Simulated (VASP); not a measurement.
# Co3Si (P6_3/mmc) in VASP: single point with PBEsol

Aim: the single point of Co3Si with PBEsol.

Program: VASP 6.6.1. These are calculated values, not measurements. Logs are shortened: lines on timing, memory, paths and dates and some standing lists are left out, and cuts for length are marked.

## Step 1: The cell of the first run

It takes space group P6_3/mmc (No. 194, hexagonal). The conventional cell has a = 4.889 Å, b = 4.889 Å, c = 3.904 Å, α = 90.00°, β = 90.00°, γ = 120.00°. Co (site symmetry mm2) has 8 Co at 2.41 to 2.45 Å and 4 Si at 2.41 to 2.44 Å within 3.2 Å. Si (site symmetry -6m2) has 12 Co at 2.41 to 2.44 Å within 3.2 Å.

## Step 2: Single point, PBEsol

POSCAR reads:

```
Co3Si
1.0
    4.8891301338      0.0000000000      0.0000000000
   -2.4445650669      4.2341108983      0.0000000000
    0.0000000000      0.0000000000      3.9040733936
Co Si
6 2
Direct
    0.1664189120      0.3328378239      0.7500000000
    0.6671621761      0.8335810880      0.7500000000
    0.1664189120      0.8335810880      0.7500000000
    0.8335810880      0.6671621761      0.2500000000
    0.3328378239      0.1664189120      0.2500000000
    0.8335810880      0.1664189120      0.2500000000
    0.6666666667      0.3333333333      0.7500000000
    0.3333333333      0.6666666667      0.2500000000
```

INCAR.step1 reads:

```
SYSTEM = Co3Si
ALGO = Fast ; EDIFF = 1E-7
ENCUT = 520 ; GGA = PS
ISIF = 2 ; ISMEAR = 0
LASPH = .True. ; LCHARG = .True.
LMAXMIX = 4 ; LREAL = .False.
LWAVE = .False. ; NBANDS = 41
NELM = 60 ; PREC = Accurate
SIGMA = 0.1
```

KPOINTS.step1 reads:

```
k-points
0
Gamma
  12 12 10
  0 0 0
```

INCAR.step2 reads:

```
SYSTEM = Co3Si
ALGO = Fast ; EDIFF = 1E-7
ENCUT = 520 ; GGA = PS
ICHARG = 11 ; ISIF = 2
ISMEAR = -5 ; LASPH = .True.
LCHARG = .False. ; LMAXMIX = 4
LORBIT = 11 ; LREAL = .False.
LWAVE = .False. ; NEDOS = 2001
NELM = 60 ; PREC = Accurate
SIGMA = 0.1
```

KPOINTS.step2 reads:

```
k-points
0
Gamma
  18 18 15
  0 0 0
```

Potentials or basis: VASP PAW PBE potentials, release 64 (Co, Si).

The run is started by

```
$ cat potpaw_PBE.64/Co/POTCAR potpaw_PBE.64/Si/POTCAR > POTCAR
$ cp INCAR.step1 INCAR
$ cp KPOINTS.step1 KPOINTS
$ mpirun -np 1 vasp_std > vasp.out
$ cp INCAR.step2 INCAR
$ cp KPOINTS.step2 KPOINTS
$ mpirun -np 1 vasp_std > vasp.out
```

OUTCAR:

```text
SYSTEM = Co3Si
   EDIFF = 1E-7
   ENCUT = 520
   GGA = PS
   ICHARG = 11
   ISIF = 2
   ISMEAR = -5
   LASPH = .True.
   LORBIT = 11
   LREAL = .False.
   NELM = 60
   PREC = Accurate

 ion  position               nearest neighbor table
   1  0.166  0.333  0.750-   5 2.41   5 2.41   6 2.41   6 2.41   8 2.41   8 2.41   2 2.44   3 2.44
                             7 2.44   7 2.44   3 2.45   2 2.45
   2  0.667  0.834  0.750-   4 2.41   4 2.41   6 2.41   6 2.41   8 2.41   8 2.41   3 2.44   1 2.44
                             7 2.44   7 2.44   3 2.45   1 2.45
   3  0.166  0.834  0.750-   4 2.41   4 2.41   5 2.41   5 2.41   8 2.41   8 2.41   2 2.44   1 2.44
                             7 2.44   7 2.44   2 2.45   1 2.45
   4  0.834  0.667  0.250-   2 2.41   2 2.41   3 2.41   3 2.41   7 2.41   7 2.41   5 2.44   6 2.44
                             8 2.44   8 2.44   6 2.45   5 2.45
   5  0.333  0.166  0.250-   1 2.41   1 2.41   3 2.41   3 2.41   7 2.41   7 2.41   6 2.44   4 2.44
                             8 2.44   8 2.44   6 2.45   4 2.45
   6  0.834  0.166  0.250-   1 2.41   1 2.41   2 2.41   2 2.41   7 2.41   7 2.41   5 2.44   4 2.44
                             8 2.44   8 2.44   5 2.45   4 2.45
   7  0.667  0.333  0.750-   6 2.41   6 2.41   5 2.41   5 2.41   4 2.41   4 2.41   1 2.44   1 2.44
                             2 2.44   3 2.44   3 2.44   2 2.44
   8  0.333  0.667  0.250-   3 2.41   3 2.41   2 2.41   2 2.41   1 2.41   1 2.41   4 2.44   4 2.44
                             5 2.44   6 2.44   6 2.44   5 2.44

  LATTYP: Found a hexagonal cell.
 ALAT       =     4.8891301338
 C/A-ratio  =     0.7985210634

  Lattice vectors:

 A1 = (   4.8891301338,   0.0000000000,   0.0000000000)
 A2 = (  -2.4445650669,   4.2341108983,   0.0000000000)
 A3 = (   0.0000000000,   0.0000000000,   3.9040733936)

Analysis of symmetry for initial positions (statically):
=====================================================================
 Subroutine PRICEL returns:
 Original cell was already a primitive cell.

 Routine SETGRP: Setting up the symmetry group for a
 hexagonal supercell.

 Subroutine GETGRP returns: Found 24 space group operations
 (whereof 12 operations were pure point group operations)
 out of a pool of 24 trial point group operations.

The static configuration has the point symmetry D_3d.
 The point group associated with its full space group is D_6h.

Analysis of symmetry for dynamics (positions and initial velocities):
=====================================================================
 Subroutine PRICEL returns:
 Original cell was already a primitive cell.

 Routine SETGRP: Setting up the symmetry group for a
 hexagonal supercell.

 Subroutine GETGRP returns: Found 24 space group operations
 (whereof 12 operations were pure point group operations)
 out of a pool of 24 trial point group operations.

The dynamic configuration has the point symmetry D_3d.
 The point group associated with its full space group is D_6h.

 Subroutine INISYM returns: Found 24 space group operations
 (whereof 12 operations are pure point group operations),
 and found     1 'primitive' translations

----------------------------------------------------------------------------------------

                                     Primitive cell

  volume of cell :      80.8187

  direct lattice vectors                    reciprocal lattice vectors
     4.889130134  0.000000000  0.000000000     0.204535362  0.118088546  0.000000000
    -2.444565067  4.234110898  0.000000000     0.000000000  0.236177092  0.000000000
     0.000000000  0.000000000  3.904073394     0.000000000  0.000000000  0.256142726

  length of vectors
     4.889130134  4.889130134  3.904073394     0.236177092  0.236177092  0.256142726

  position of ions in fractional coordinates (direct lattice)
     0.166418912  0.332837824  0.750000000
     0.667162176  0.833581088  0.750000000
     0.166418912  0.833581088  0.750000000
     0.833581088  0.667162176  0.250000000
     0.332837824  0.166418912  0.250000000
     0.833581088  0.166418912  0.250000000
     0.666666667  0.333333333  0.750000000
     0.333333333  0.666666667  0.250000000

  ion indices of the primitive-cell ions
   primitive index   ion index
                 1           1
                 2           2
                 3           3
                 4           4
                 5           5
                 6           6
                 7           7
                 8           8

----------------------------------------------------------------------------------------

 KPOINTS: k-points

Automatic generation of k-mesh.
 Grid dimensions read from file:
 generate k-points for:   18   18   15

 Generating k-lattice:

  Cartesian coordinates                     Fractional coordinates (reciprocal lattice)
     0.011363076  0.006560475  0.000000000     0.055555556 -0.000000000  0.000000000
     0.000000000  0.013120950  0.000000000     0.000000000  0.055555556  0.000000000
     0.000000000  0.000000000  0.017076182     0.000000000  0.000000000  0.066666667

  Length of vectors
     0.013120950  0.013120950  0.017076182

  Shift w.r.t. Gamma in fractional coordinates (k-lattice)
     0.000000000  0.000000000  0.000000000

 TETIRR: Found   4782 inequivalent tetrahedra from    29160

 Subroutine IBZKPT returns following result:
 ===========================================

 Found    296 irreducible k-points:

 Following reciprocal coordinates:
            Coordinates               Weight
  0.000000  0.000000  0.000000      1.000000
  0.055556 -0.000000  0.000000      6.000000
  0.111111 -0.000000  0.000000      6.000000
  0.166667  0.000000  0.000000      6.000000
  0.222222 -0.000000  0.000000      6.000000
  0.277778  0.000000  0.000000      6.000000
[... 16 lines left out ...]
  0.333333  0.111111  0.000000     12.000000
  0.388889  0.111111  0.000000     12.000000
 [... further k-points ...]
   k-points           NKPTS =    296   k-points in BZ     NKDIM =    296   number of bands    NBANDS=     37
   number of dos      NEDOS =   2001   number of ions     NIONS =      8
   total plane-waves  NPLWV =  38880
   dimension x,y,z NGX =    36 NGY =   36 NGZ =   30
   dimension x,y,z NGXF=    72 NGYF=   72 NGZF=   60
   ions per type =               6   2
   NGX,Y,Z   is equivalent  to a cutoff of  12.24, 12.24, 12.77 a.u.
   NGXF,Y,Z  is equivalent  to a cutoff of  24.48, 24.48, 25.55 a.u.
 SYSTEM =  Co3Si
   PREC   = accura    normal or accurate (medium, high low for compatibility)
   ISTART =      0    job   : 0-new  1-cont  2-samecut
   ICHARG =     11    charge: 1-file 2-atom 10-const
   ISPIN  =      1    spin polarized calculation?
   LNONCOLLINEAR =      F non collinear calculations
   LSORBIT =      F    spin-orbit coupling
   LASPH  =      T    aspherical Exc in radial PAW
   ENCUT  =  520.0 eV  38.22 Ry    6.18 a.u.   9.09  9.09  7.26*2*pi/ulx,y,z
   NELM   =     60;   NELMIN=  2; NELMDL=  0     # of ELM steps
   EDIFF  = 0.1E-06   stopping-criterion for ELM
   LREAL  =      F    real-space projection
   EDIFFG = 0.1E-05   stopping-criterion for IOM
   NSW    =      0    number of steps for IOM
   IBRION =     -1    ionic relax: 0-MD 1-quasi-New 2-CG
   NFREE  =      0    steps in history (QN), initial steepest desc. (CG)
   ISIF   =      2    stress and relaxation
   ISYM   =      2    0-nonsym 1-usesym 2-fastsym
   POTIM  = 0.5000    time-step for ionic-motion
   TEBEG  =    0.0;   TEEND  =   0.0 temperature during run
   PSTRESS=    0.0 pullay stress
   NELECT =      62.0000    total number of electrons
   NUPDOWN=      -1.0000    fix difference up-down
   EMIN   =  10.00;   EMAX   =-10.00  energy-range for DOS
   EFERMI =   0.00;   METHOD = LEGACY
   ISMEAR =    -5;   SIGMA  =   0.10  broadening in eV -4-tet -1-fermi 0-gaus
   EFERMI_NEDOS =   21; number of points for ismear=-14 and -15
   IALGO  =     68    algorithm
   IMIX   =      4    mixing-type and parameters
     AMIX     =   0.40;   BMIX     =  1.00
     AMIX_MAG =   1.60;   BMIX_MAG =  1.00
  volume/ion in A,a.u.               =      10.10        68.17
  Fermi-wavevector in a.u.,A,eV,Ry     =   1.498654  2.832046 30.558205  2.245965
  Thomas-Fermi vector in A             =   2.610385
   LORBIT       =     11    0 simple, 1 ext, 2 COOP (PROOUT), +10 PAW based schemes
   GGA     = PS    functional components
   LHFCALC =     F    Hartree Fock is set to
   AEXX    =    0.0000 exact exchange contribution
   IVDW    =     0    specifies the selected vdW correction
   LEPSILON=     F    determine dielectric tensor
   LRPA    =     F    only Hartree local field effects (RPA)
 non-spin polarized calculation
 RMM-DIIS sequential band-by-band and
 Fermi weights with tetrahedron method with Bloechl corrections
  energy-cutoff  :      520.00
  volume of cell :       80.82
 maximum number of plane-waves:      2202

 number of electron      61.9999958 magnetization

 Free energy of the ion-electron system (eV)
  ---------------------------------------------------
  ext. energy  EPLUGINS =         0.00000000
  ---------------------------------------------------
  free energy    TOTEN  =       -60.78785955 eV

  energy without entropy =      -60.78785955  energy(sigma->0) =      -60.78785955

 E-fermi :  11.9959     XC(G=0): -13.6932

 val. band max:       12.0159830682   @ k =   0.1111   0.1111   0.0000
 cond. band min:      11.9903803280   @ k =   0.3889   0.0000   0.4000
 fundamental gap:     -0.0256027402
 Fermi energy:        11.9959338751

 k-point     1 :       0.0000    0.0000    0.0000
  band No.  band energies     occupation
      1      -0.2157      2.00000
      2       3.6889      2.00000
      3       6.9763      2.00000
      4       7.1418      2.00000
      5       7.1418      2.00000
      6       7.2019      2.00000
[... 29 lines left out ...]
     36      13.1507      0.00000
     37      13.9819      0.00000

 k-point     2 :       0.0556   -0.0000    0.0000
  band No.  band energies     occupation
      1      -0.1910      2.00000
      2       3.6756      2.00000
      3       6.8521      2.00000
      4       6.8966      2.00000
      5       6.9850      2.00000
      6       7.3531      2.00000
[... 29 lines left out ...]
     36      13.3115      0.00000
     37      14.0355      0.00000

 k-point     3 :       0.1111   -0.0000    0.0000
  band No.  band energies     occupation
      1      -0.1170      2.00000
      2       3.6309      2.00000
      3       6.5048      2.00000
      4       6.6361      2.00000
      5       7.0111      2.00000
      6       7.3753      2.00000
[... 29 lines left out ...]
     36      13.5916      0.00000
     37      14.1532      0.00000
[... 761 lines left out ...]
 k-point    23 :       0.3333    0.1111    0.0000
  band No.  band energies     occupation
      1       0.9605      2.00000
      2       2.5672      2.00000
      3       5.0397      2.00000
      4       6.1221      2.00000
      5       7.2707      2.00000
      6       7.3808      2.00000
[... 29 lines left out ...]
     36      14.9058      0.00000
     37      15.5780      0.00000

 k-point    24 :       0.3889    0.1111    0.0000
  band No.  band energies     occupation
      1       1.2147      2.00000
      2       2.2861      2.00000
      3       4.9516      2.00000
      4       6.1421      2.00000
      5       7.2017      2.00000
      6       7.4737      2.00000
[... 29 lines left out ...]
     36      15.1825      0.00000
     37      15.2198      0.00000

 [... further k-points ...]

------------------------ aborting loop because EDIFF is reached ----------------------------------------

  FORCE on cell =-STRESS in cart. coord.  units (eV):
  Direction    XX          YY          ZZ          XY          YZ          ZX
  --------------------------------------------------------------------------------------
  -------------------------------------------------------------------------------------
  Total       -0.5021352     -0.5021352     -0.5004712      0.0000000     -0.0000000      0.0000000
  in kB       -9.9544990     -9.9544990     -9.9215114      0.0000000     -0.0000000      0.0000000
  external PRESSURE =      -9.9435032 kB  Pullay stress =       0.0000000 kB

 VOLUME and BASIS-vectors are now :
 -----------------------------------------------------------------------------
  energy-cutoff  :      520.00
  volume of cell :       80.82
      direct lattice vectors                 reciprocal lattice vectors
     4.889130134  0.000000000  0.000000000     0.204535362  0.118088546  0.000000000
    -2.444565067  4.234110898  0.000000000     0.000000000  0.236177092  0.000000000
     0.000000000  0.000000000  3.904073394     0.000000000  0.000000000  0.256142726

 POSITION                                       TOTAL-FORCE (eV/Angst)
 -----------------------------------------------------------------------------------
      0.00000      1.40927      2.92806        -0.000000     -0.036931      0.000000
      1.22410      3.52947      2.92806         0.031983      0.018466     -0.000000
     -1.22410      3.52947      2.92806        -0.031983      0.018466     -0.000000
      2.44457      2.82484      0.97602         0.000000      0.036931     -0.000000
      1.22047      0.70464      0.97602        -0.031983     -0.018466     -0.000000
      3.66866      0.70464      0.97602         0.031983     -0.018466      0.000000
      2.44457      1.41137      2.92806        -0.000000      0.000000      0.000000
     -0.00000      2.82274      0.97602         0.000000      0.000000     -0.000000
 -----------------------------------------------------------------------------------
    total drift:                                0.000000     -0.000000      0.000000

  FREE ENERGIE OF THE ION-ELECTRON SYSTEM (eV)
  ---------------------------------------------------
  free  energy   TOTEN  =       -60.7878595536 eV

  energy  without entropy=      -60.7878595536  energy(sigma->0) =      -60.78785955

 total charge

# of ion       s       p       d       tot
------------------------------------------
    1        0.490   0.621   7.446   8.558
    2        0.490   0.621   7.446   8.558
    3        0.490   0.621   7.446   8.558
    4        0.490   0.621   7.446   8.558
    5        0.490   0.621   7.446   8.558
    6        0.490   0.621   7.446   8.558
    7        0.712   0.903   0.000   1.616
    8        0.712   0.903   0.000   1.616
--------------------------------------------------
tot          4.367   5.532  44.678  54.578
```

It took 12 min on 1 thread of AMD EPYC 9R45 (Zen 5), shared host; peak memory 0.67 GiB.

Results:

| Quantity | Value |
| --- | --- |
| Valence electrons inside the program's atomic spheres | Co 8.56; Si 1.62 |

Caveat: the PAW data sets were made with another functional, which shifts forces and pressure a little; the run has no spin polarisation; tetrahedron occupations give inexact forces and stress in metals.
